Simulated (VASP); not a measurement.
Write the native input for VASP 6.6.1 that does the following.

| Item | Value |
| --- | --- |
| Task | relaxation of cell and atoms |
| Functional | PBE |
| Potentials or basis | VASP PAW PBE potentials, release 64 (Nb_sv) |
| Cutoff | 600 eV |
| k mesh | 8 × 8 × 8 |
| Occupations | gaussian, width 0.1 eV |
| Spin | no spin polarisation |
| Dipole correction | no |
| Further INCAR settings | ALGO = Normal; EDIFF = 1e-06; IBRION = 2; EDIFFG = -0.04; NSW = 90; ISIF = 3 |

The structure of Nb lies in POSCAR:

```
Nb
1.0
    1.6695715183     -2.3125719449      0.0000000000
    1.6695715183      2.3125719449      0.0000000000
   -1.4706841737      0.0000000000      2.3444259621
Nb
1
Direct
    0.5000000000      0.5000000000      0.5000000000
```

The cell was generated, and may not be a known phase.

One way to write it, as run:

INCAR

```
SYSTEM = Nb
PREC = Accurate
ENCUT = 600
EDIFF = 1E-6
ISMEAR = 0
SIGMA = 0.1
LREAL = .FALSE.
LASPH = .TRUE.
NELM = 80
ALGO = Normal
ISIF = 3
LWAVE = .FALSE.
LCHARG = .FALSE.
GGA = PE
IBRION = 2
NSW = 90
EDIFFG = -0.04
```

KPOINTS

```
Automatic mesh
0
G
  8 8 8
  0 0 0
```

Potentials or basis: VASP PAW PBE potentials, release 64 (Nb_sv).

Command:

```bash
$ cat potpaw_PBE.64/Nb_sv/POTCAR > POTCAR
$ mpirun -np 1 vasp_std > vasp.out
```

It gave:

```json
{
  "Relaxed volume": "18.14 Å³/atom",
  "Relaxed cell": "a = 2.869 Å, b = 2.869 Å, c = 2.864 Å, α = 109.46°, β = 109.46°, γ = 109.56°",
  "Space group after relaxing (to 0.1 Å)": "Im-3m (No. 229)",
  "Energy gained by relaxing": "17.9 meV/atom",
  "Ionic steps": "8",
  "Pressure after relaxing": "0.1 GPa",
  "Band gap on the k mesh": "zero (an odd number of electrons rules out a gap without spin polarisation)"
}
```

Run time: 61 s on 1 thread of Intel(R) Xeon(R) Platinum 8488C (Sapphire Rapids), on a shared host, peak memory 0.17 GiB.
